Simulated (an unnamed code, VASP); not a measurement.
LiNbO3 in VASP and in the unnamed code

```
Li Nb O
1.0
     2.56890    1.48316    4.54457
    -2.56890    1.48316    4.54457
     0.00000   -2.96631    4.54457
Li Nb O
2 2 6
Direct
  0.75000 0.75000 0.75000
  0.25000 0.25000 0.25000
  0.50000 0.50000 0.50000
  0.00000 0.00000 0.00000
  0.62286 0.87714 0.25000
  0.25000 0.62286 0.87714
  0.87714 0.25000 0.62286
  0.75000 0.37714 0.12286
  0.37714 0.12286 0.75000
  0.12286 0.75000 0.37714
```

Change from the starting cell: z stretched by +1 %, ions relaxed.

Alike in both runs: functional PBE; k mesh 7 × 7 × 7; occupations fermi-dirac, width 0.02 eV; no spin polarisation.

The unnamed code relaxed the structure, and its values are those at the end. VASP's run is a single point on that final structure, the one shown.

|  | VASP | unnamed code |
| --- | --- | --- |
| version | VASP 6.6.1 | unnamed code |
| potentials or method | VASP PAW PBE potentials, release 64 (Li_sv, Nb_sv, O) | plane-wave PAW, scalar-relativistic |
| plane-wave cutoff (eV) | 520 | 420 |
| valence electrons in the cell | 68 | 68 |

```tsv
	VASP	unnamed code	unnamed code less VASP
gap on the k mesh at the Fermi level (eV)	2.64	2.65	+0.017
rms of the force components (eV/Å)	0.012	0.000	-0.0124
```

The unnamed code's warnings: stress scf threshold loose.

Noted on VASP's run: the cutoff is under 1.25 times that of the potentials, so the pressure is a little rough.

Time and hardware:

|  | VASP | unnamed code |
| --- | --- | --- |
| wall time | not given | 9.7 s |
| run on | 1 core | 4 threads |
| processor | Intel Xeon Platinum 8488C (Sapphire Rapids) | Arm Neoverse V1 |
| launch command | `mpirun -np 1 vasp_std > vasp.out` | `dft run input.yaml --threads 4 --pin off --max-ram 8192MiB --backend cpu --events-out ev --progress --plain --runs-dir out` |

Each time is that of a single run on a host shared with other jobs, which can slow it. The unnamed code's time covers its whole relaxation, of 3 steps. The unnamed code was a development build. These times show the scale of the cost.
